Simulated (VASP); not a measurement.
# Mg3S2 (P6_3/mmc) in VASP: single point with PBE

Aim: the single point of Mg3S2 with PBE.

Program: VASP 6.6.1. These are calculated values, not measurements. Logs are shortened: lines on timing, memory, paths and dates and some standing lists are left out, and cuts for length are marked.

## (1) The cell of the first run

The structure is hexagonal, space group P6_3/mmc (No. 194). The conventional cell has a = 4.195 Å, b = 4.195 Å, c = 15.502 Å, α = 90.00°, β = 90.00°, γ = 120.00°. Mg (site symmetry 3m) has 4 S at 2.44 to 2.94 Å and 3 Mg at 3.31 Å within 3.4 Å. Mg (site symmetry -6m2) has 2 S at 2.56 Å and 6 Mg at 3.31 Å within 3.4 Å. Within 3.2 Å of S (site symmetry 3m) lie 5 Mg at 2.44 to 2.94 Å.

The cell was generated, and may not be a known phase.

## (2) Single point, PBE

INCAR

```
SYSTEM = Mg3S2
PREC = Accurate
ENCUT = 600
EDIFF = 1E-6
ISMEAR = 0
SIGMA = 0.2
LREAL = .False.
LASPH = .True.
NELM = 120
ALGO = Normal
ISIF = 2
LWAVE = .False.
LCHARG = .False.
GGA = PE
NBANDS = 29
GGA_COMPAT = .False.
```

KPOINTS

```
Automatic mesh
0
Gamma
  5 5 1
  0 0 0
```

POSCAR

```
Mg3S2
1.0
    4.1947660753      0.0000000000      0.0000000000
   -2.0973830376      3.6327739841      0.0000000000
    0.0000000000      0.0000000000     15.5021285528
Mg S
6 4
Direct
    0.3333333333      0.6666666667      0.8950923127
    0.6666666667      0.3333333333      0.3950923127
    0.6666666667      0.3333333333      0.7500000000
    0.3333333333      0.6666666667      0.6049076873
    0.6666666667      0.3333333333      0.1049076873
    0.3333333333      0.6666666667      0.2500000000
    0.6666666667      0.3333333333      0.5847453485
    0.6666666667      0.3333333333      0.9152546515
    0.3333333333      0.6666666667      0.4152546515
    0.3333333333      0.6666666667      0.0847453485
```

Potentials or basis: VASP PAW PBE potentials, release 64 (Mg, S).

Run with:

```sh
$ cat potpaw_PBE.64/Mg/POTCAR potpaw_PBE.64/S/POTCAR > POTCAR
$ mpirun -np 1 vasp_std > vasp.out
```

OUTCAR:

```text
SYSTEM = Mg3S2
   PREC = Accurate
   ENCUT = 600
   EDIFF = 1E-6
   ISMEAR = 0
   LREAL = .False.
   LASPH = .True.
   NELM = 120
   ISIF = 2
   GGA = PE

 ion  position               nearest neighbor table
   1  0.333  0.667  0.895-   8 2.44   8 2.44   8 2.44  10 2.94   3 3.31   3 3.31   3 3.31
   2  0.667  0.333  0.395-   9 2.44   9 2.44   9 2.44   7 2.94   6 3.31   6 3.31   6 3.31
   3  0.667  0.333  0.750-   7 2.56   8 2.56   1 3.31   4 3.31   1 3.31   4 3.31   1 3.31   4 3.31

   4  0.333  0.667  0.605-   7 2.44   7 2.44   7 2.44   9 2.94   3 3.31   3 3.31   3 3.31
   5  0.667  0.333  0.105-  10 2.44  10 2.44  10 2.44   8 2.94   6 3.31   6 3.31   6 3.31
   6  0.333  0.667  0.250-   9 2.56  10 2.56   2 3.31   5 3.31   2 3.31   5 3.31   2 3.31   5 3.31

   7  0.667  0.333  0.585-   4 2.44   4 2.44   4 2.44   3 2.56   2 2.94
   8  0.667  0.333  0.915-   1 2.44   1 2.44   1 2.44   3 2.56   5 2.94
   9  0.333  0.667  0.415-   2 2.44   2 2.44   2 2.44   6 2.56   4 2.94
  10  0.333  0.667  0.085-   5 2.44   5 2.44   5 2.44   6 2.56   1 2.94

  LATTYP: Found a hexagonal cell.
 ALAT       =     4.1947660753
 C/A-ratio  =     3.6955883295

  Lattice vectors:

 A1 = (   4.1947660753,   0.0000000000,   0.0000000000)
 A2 = (  -2.0973830376,   3.6327739841,   0.0000000000)
 A3 = (   0.0000000000,   0.0000000000,  15.5021285528)

Analysis of symmetry for initial positions (statically):
=====================================================================
 Subroutine PRICEL returns:
 Original cell was already a primitive cell.

 Routine SETGRP: Setting up the symmetry group for a
 hexagonal supercell.

 Subroutine GETGRP returns: Found 24 space group operations
 (whereof 12 operations were pure point group operations)
 out of a pool of 24 trial point group operations.

The static configuration has the point symmetry D_3d.
 The point group associated with its full space group is D_6h.

Analysis of symmetry for dynamics (positions and initial velocities):
=====================================================================
 Subroutine PRICEL returns:
 Original cell was already a primitive cell.

 Routine SETGRP: Setting up the symmetry group for a
 hexagonal supercell.

 Subroutine GETGRP returns: Found 24 space group operations
 (whereof 12 operations were pure point group operations)
 out of a pool of 24 trial point group operations.

The dynamic configuration has the point symmetry D_3d.
 The point group associated with its full space group is D_6h.

 Subroutine INISYM returns: Found 24 space group operations
 (whereof 12 operations are pure point group operations),
 and found     1 'primitive' translations

----------------------------------------------------------------------------------------

                                     Primitive cell

  volume of cell :     236.2313

  direct lattice vectors                    reciprocal lattice vectors
     4.194766075  0.000000000  0.000000000     0.238392316  0.137635868  0.000000000
    -2.097383038  3.632773984  0.000000000     0.000000000  0.275271736  0.000000000
     0.000000000  0.000000000 15.502128553     0.000000000  0.000000000  0.064507271

  length of vectors
     4.194766075  4.194766075 15.502128553     0.275271736  0.275271736  0.064507271

  position of ions in fractional coordinates (direct lattice)
     0.333333333  0.666666667  0.895092313
     0.666666667  0.333333333  0.395092313
     0.666666667  0.333333333  0.750000000
     0.333333333  0.666666667  0.604907687
     0.666666667  0.333333333  0.104907687
     0.333333333  0.666666667  0.250000000
     0.666666667  0.333333333  0.584745349
     0.666666667  0.333333333  0.915254651
     0.333333333  0.666666667  0.415254651
     0.333333333  0.666666667  0.084745349

  ion indices of the primitive-cell ions
   primitive index   ion index
                 1           1
                 2           2
                 3           3
                 4           4
                 5           5
                 6           6
                 7           7
                 8           8
                 9           9
                10          10

----------------------------------------------------------------------------------------

 KPOINTS: Automatic mesh

Automatic generation of k-mesh.
 Grid dimensions read from file:
 generate k-points for:    5    5    1

 Generating k-lattice:

  Cartesian coordinates                     Fractional coordinates (reciprocal lattice)
     0.047678463  0.027527174  0.000000000     0.200000000  0.000000000  0.000000000
     0.000000000  0.055054347  0.000000000     0.000000000  0.200000000  0.000000000
     0.000000000  0.000000000  0.064507271     0.000000000  0.000000000  1.000000000

  Length of vectors
     0.055054347  0.055054347  0.064507271

  Shift w.r.t. Gamma in fractional coordinates (k-lattice)
     0.000000000  0.000000000  0.000000000

 Subroutine IBZKPT returns following result:
 ===========================================

 Found      5 irreducible k-points:

 Following reciprocal coordinates:
            Coordinates               Weight
  0.000000  0.000000  0.000000      1.000000
  0.200000 -0.000000  0.000000      6.000000
  0.400000 -0.000000  0.000000      6.000000
  0.200000  0.200000  0.000000      6.000000
  0.400000  0.200000  0.000000      6.000000
   k-points           NKPTS =      5   k-points in BZ     NKDIM =      5   number of bands    NBANDS=     29
   number of dos      NEDOS =    301   number of ions     NIONS =     10
   total plane-waves  NPLWV = 163296
   dimension x,y,z NGX =    36 NGY =   36 NGZ =  126
   dimension x,y,z NGXF=    72 NGYF=   72 NGZF=  252
   ions per type =               6   4
   NGX,Y,Z   is equivalent  to a cutoff of  14.27, 14.27, 13.51 a.u.
   NGXF,Y,Z  is equivalent  to a cutoff of  28.53, 28.53, 27.02 a.u.
 SYSTEM =  Mg3S2
   PREC   = accura    normal or accurate (medium, high low for compatibility)
   ISTART =      0    job   : 0-new  1-cont  2-samecut
   ICHARG =      2    charge: 1-file 2-atom 10-const
   ISPIN  =      1    spin polarized calculation?
   LNONCOLLINEAR =      F non collinear calculations
   LSORBIT =      F    spin-orbit coupling
   LASPH  =      T    aspherical Exc in radial PAW
   ENCUT  =  600.0 eV  44.10 Ry    6.64 a.u.   8.38  8.38 30.96*2*pi/ulx,y,z
   NELM   =    120;   NELMIN=  2; NELMDL= -5     # of ELM steps
   EDIFF  = 0.1E-05   stopping-criterion for ELM
   LREAL  =      F    real-space projection
[... 7 lines left out ...]
   TEBEG  =    0.0;   TEEND  =   0.0 temperature during run
   PSTRESS=    0.0 pullay stress
   NELECT =      36.0000    total number of electrons
   NUPDOWN=      -1.0000    fix difference up-down
   EMIN   =  10.00;   EMAX   =-10.00  energy-range for DOS
   EFERMI =   0.00;   METHOD = LEGACY
   ISMEAR =     0;   SIGMA  =   0.20  broadening in eV -4-tet -1-fermi 0-gaus
   EFERMI_NEDOS =   21; number of points for ismear=-14 and -15
   IALGO  =     38    algorithm
   IMIX   =      4    mixing-type and parameters
     AMIX     =   0.40;   BMIX     =  1.00
     AMIX_MAG =   1.60;   BMIX_MAG =  1.00
  volume/ion in A,a.u.               =      23.62       159.42
  Fermi-wavevector in a.u.,A,eV,Ry     =   0.874440  1.652451 10.403623  0.764645
  Thomas-Fermi vector in A             =   1.993971
   LORBIT       =      0    0 simple, 1 ext, 2 COOP (PROOUT), +10 PAW based schemes
   GGA     = PE    functional components
   LHFCALC =     F    Hartree Fock is set to
   AEXX    =    0.0000 exact exchange contribution
   IVDW    =     0    specifies the selected vdW correction
   LEPSILON=     F    determine dielectric tensor
   LRPA    =     F    only Hartree local field effects (RPA)
 non-spin polarized calculation
 Gauss-broadening in eV      SIGMA  =   0.20
  energy-cutoff  :      600.00
  volume of cell :      236.23
 maximum number of plane-waves:      7939
 NGX is ok and might be reduce to    36
   NGX = 17   NGY = 17   NGZ = 61

 number of electron      35.9999994 magnetization

 Free energy of the ion-electron system (eV)
  ---------------------------------------------------
  ext. energy  EPLUGINS =         0.00000000
  ---------------------------------------------------
  free energy    TOTEN  =       -34.29095109 eV

  energy without entropy =      -34.28851541  energy(sigma->0) =      -34.28973325

 E-fermi :   3.5158     XC(G=0):  -8.3289

 val. band max:        3.1629227289   @ k =   0.4000   0.2000   0.0000
 cond. band min:       3.8686782990   @ k =   0.4000  -0.0000   0.0000
 fundamental gap:      0.7057555701
 Fermi energy:         3.5158347240

 k-point     1 :       0.0000    0.0000    0.0000
  band No.  band energies     occupation
      1     -10.7202      2.00000
      2     -10.6858      2.00000
      3     -10.0816      2.00000
      4     -10.0327      2.00000
      5      -2.5444      2.00000
      6      -1.7988      2.00000
[... 21 lines left out ...]
     28       7.8550      0.00000
     29       7.8550      0.00000

 k-point     2 :       0.2000   -0.0000    0.0000
  band No.  band energies     occupation
      1     -10.5628      2.00000
      2     -10.5301      2.00000
      3     -10.0106      2.00000
      4      -9.9666      2.00000
      5      -2.2646      2.00000
      6      -1.8300      2.00000
[... 21 lines left out ...]
     28       7.6587      0.00000
     29       7.6668      0.00000

 k-point     3 :       0.4000   -0.0000    0.0000
  band No.  band energies     occupation
      1     -10.2404      2.00000
      2     -10.2106      2.00000
      3      -9.9358      2.00000
      4      -9.9010      2.00000
      5      -2.4951      2.00000
      6      -2.3238      2.00000
[... 21 lines left out ...]
     28       7.3494      0.00000
     29       8.5549      0.00000

 k-point     4 :       0.2000    0.2000    0.0000
  band No.  band energies     occupation
      1     -10.3159      2.00000
      2     -10.2855      2.00000
      3      -9.9401      2.00000
      4      -9.9033      2.00000
      5      -2.2078      2.00000
      6      -2.0077      2.00000
[... 21 lines left out ...]
     28       7.2557      0.00000
     29       7.6558      0.00000

 k-point     5 :       0.4000    0.2000    0.0000
  band No.  band energies     occupation
      1     -10.0944      2.00000
      2     -10.0651      2.00000
      3      -9.9539      2.00000
      4      -9.9225      2.00000
      5      -2.4081      2.00000
      6      -2.2647      2.00000
[... 21 lines left out ...]
     28       7.4324      0.00000
     29       8.1774      0.00000

------------------------ aborting loop because EDIFF is reached ----------------------------------------

  FORCE on cell =-STRESS in cart. coord.  units (eV):
  Direction    XX          YY          ZZ          XY          YZ          ZX
  --------------------------------------------------------------------------------------
  -------------------------------------------------------------------------------------
  Total       -0.2316915     -0.2316915      0.0031758     -0.0000000     -0.0000000      0.0000000
  in kB       -1.5713873     -1.5713873      0.0215388     -0.0000000     -0.0000000      0.0000000
  external PRESSURE =      -1.0404119 kB  Pullay stress =       0.0000000 kB

 VOLUME and BASIS-vectors are now :
 -----------------------------------------------------------------------------
  energy-cutoff  :      600.00
  volume of cell :      236.23
      direct lattice vectors                 reciprocal lattice vectors
     4.194766075  0.000000000  0.000000000     0.238392316  0.137635868  0.000000000
    -2.097383038  3.632773984  0.000000000     0.000000000  0.275271736  0.000000000
     0.000000000  0.000000000 15.502128553     0.000000000  0.000000000  0.064507271

 POSITION                                       TOTAL-FORCE (eV/Angst)
 -----------------------------------------------------------------------------------
     -0.00000      2.42185     13.87584        -0.000000     -0.000000     -0.017129
      2.09738      1.21092      6.12477        -0.000000     -0.000000     -0.017129
      2.09738      1.21092     11.62660         0.000000     -0.000000     -0.000000
     -0.00000      2.42185      9.37736        -0.000000     -0.000000      0.017129
      2.09738      1.21092      1.62629         0.000000     -0.000000      0.017129
     -0.00000      2.42185      3.87553        -0.000000     -0.000000     -0.000000
      2.09738      1.21092      9.06480        -0.000000      0.000000      0.048952
      2.09738      1.21092     14.18840         0.000000     -0.000000     -0.048952
     -0.00000      2.42185      6.43733         0.000000     -0.000000     -0.048952
     -0.00000      2.42185      1.31373        -0.000000      0.000000      0.048952
 -----------------------------------------------------------------------------------
    total drift:                               -0.000000      0.000000     -0.000000

  FREE ENERGIE OF THE ION-ELECTRON SYSTEM (eV)
  ---------------------------------------------------
  free  energy   TOTEN  =       -34.2909510861 eV

  energy  without entropy=      -34.2885154129  energy(sigma->0) =      -34.28973325
```

It took 63 s on 1 thread of Intel Xeon 8481C, shared host; peak memory 0.39 GiB.

Results:

- Free energy: -34.2910 eV
- Pressure: -0.1 GPa
- Largest force: 0.049 eV/Å
- Band gap on the k mesh: 0.71 eV (least direct gap 0.90 eV)

Forces in eV/Å, atoms in the order of the input:
```
Mg   0.000  0.000 -0.017
Mg   0.000  0.000 -0.017
Mg   0.000  0.000  0.000
Mg   0.000  0.000  0.017
Mg   0.000  0.000  0.017
Mg   0.000  0.000  0.000
S    0.000  0.000  0.049
S    0.000  0.000 -0.049
S    0.000  0.000 -0.049
S    0.000  0.000  0.049
```
